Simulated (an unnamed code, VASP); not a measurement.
# Ti2Si3 in VASP and in the unnamed code

File INCAR:

```
PREC     = Accurate       # precision mode
ENCUT    = 600            # plane-wave cutoff, eV
EDIFF    = 1E-6           # SCF threshold, eV
ISMEAR   = 0              # smearing method
SIGMA    = 0.1            # smearing width, eV
LREAL    = F              # projectors in reciprocal space
LASPH    = T              # aspherical terms in the spheres
NELM     = 100            # most SCF steps
ALGO     = Normal         # electronic algorithm
ISIF     = 3              # what is computed and relaxed
LWAVE    = F              # write WAVECAR
LCHARG   = F              # write CHGCAR
GGA      = PE             # functional
IBRION   = 2              # ionic algorithm
NSW      = 90             # ionic steps
EDIFFG   = -0.04          # ionic threshold
```

KPOINTS

```
Automatic mesh
0
Gamma
  4 4 4
```

POSCAR

```
Ti2Si3
1.0
    5.4117791300      0.0000000000      0.0000000000
    0.0000000000      5.4117791300      0.0000000000
    0.0000000000      0.0000000000      5.4117791300
Ti Si
4 6
Direct
    0.2500000000      0.2500000000      0.2500000000
    0.2500000000      0.7500000000      0.7500000000
    0.7500000000      0.7500000000      0.2500000000
    0.7500000000      0.2500000000      0.7500000000
    0.0000000000      0.5000000000      0.5000000000
    0.0000000000      0.5000000000      0.0000000000
    0.5000000000      0.0000000000      0.5000000000
    0.0000000000      0.0000000000      0.5000000000
    0.5000000000      0.0000000000      0.0000000000
    0.5000000000      0.5000000000      0.0000000000
```

Input for the unnamed code:

```yaml
crystal:
  lattice:
    - [5.41177913, 0.0, 0.0]
    - [0.0, 5.41177913, 0.0]
    - [0.0, 0.0, 5.41177913]
  atoms:
    - { symbol: Ti, position: [0.25, 0.25, 0.25] }
    - { symbol: Ti, position: [0.25, 0.75, 0.75] }
    - { symbol: Ti, position: [0.75, 0.75, 0.25] }
    - { symbol: Ti, position: [0.75, 0.25, 0.75] }
    - { symbol: Si, position: [0.0, 0.5, 0.5] }
    - { symbol: Si, position: [0.0, 0.5, 0.0] }
    - { symbol: Si, position: [0.5, 0.0, 0.5] }
    - { symbol: Si, position: [0.0, 0.0, 0.5] }
    - { symbol: Si, position: [0.5, 0.0, 0.0] }
    - { symbol: Si, position: [0.5, 0.5, 0.0] }
basis:
  ecutwfc: 420
kpoints:
  mp_grid: { grid: [4, 4, 4] }
hamiltonian:
  xc: pbe
scf:
  occupations: { method: gaussian, width: 0.1 }
  lower_state_search: "off"
output:
  forces: true
  stress: true
  eigenvalues: true
relax:
  adjacent_minimum: "off"
  f_tol: 0.04
  max_steps: 70
  cell: { stress_tol: 0.4 }
```

Change from the starting cell: species swapped into the Zn3As2 type (Pn-3m, No. 224).

Alike in both runs: task relaxation of cell and atoms; functional PBE; k mesh 4 × 4 × 4; occupations gaussian, width 0.1 eV; no spin polarisation.

|  | VASP | unnamed code |
| --- | --- | --- |
| version | VASP 6.6.1 | unnamed code |
| potentials or method | VASP PAW PBE potentials, release 64 (Ti_sv, Si), cutoff 600 eV | scalar-relativistic, plane waves, PAW |
| valence electrons in the cell | 72 | 72 |

The unnamed code gave:

```
gap on the k mesh at the Fermi level, each at its own relaxed structure (eV)  : none
relaxed volume (Å³/atom)                                                      : 20.18
relaxed length of the cell vector where the two differ most in proportion (Å) : 5.866
```

Problem. Which values does VASP return?

Solution. gap on the k mesh at the Fermi level, each at its own relaxed structure (eV): none; relaxed volume (Å³/atom): 20.19; relaxed length of the cell vector where the two differ most in proportion (Å): 5.866.

A gap of «none» marks a metal or a gap that the smearing closes.

Noted on VASP's run: the volume moved by over 15 %.

Cost of the runs:

|  | VASP | unnamed code |
| --- | --- | --- |
| wall time | not given | 96 s |
| run on | 1 core | 1 thread |
| processor | Intel Xeon 8259CL | Intel Xeon at 2.5 GHz (Skylake/Cascade Lake) |
| launch command | `mpirun -np 1 vasp_std > vasp.out` | `dft run input.yaml --threads 1 --pin off --max-ram 2560MiB --backend cpu --events-out ev --progress --plain --runs-dir out` |

Each time is that of a single run on a shared host, so it is rough. The unnamed code's time covers its whole relaxation, of 7 steps. The unnamed code was a development build. These times show the scale of the cost.
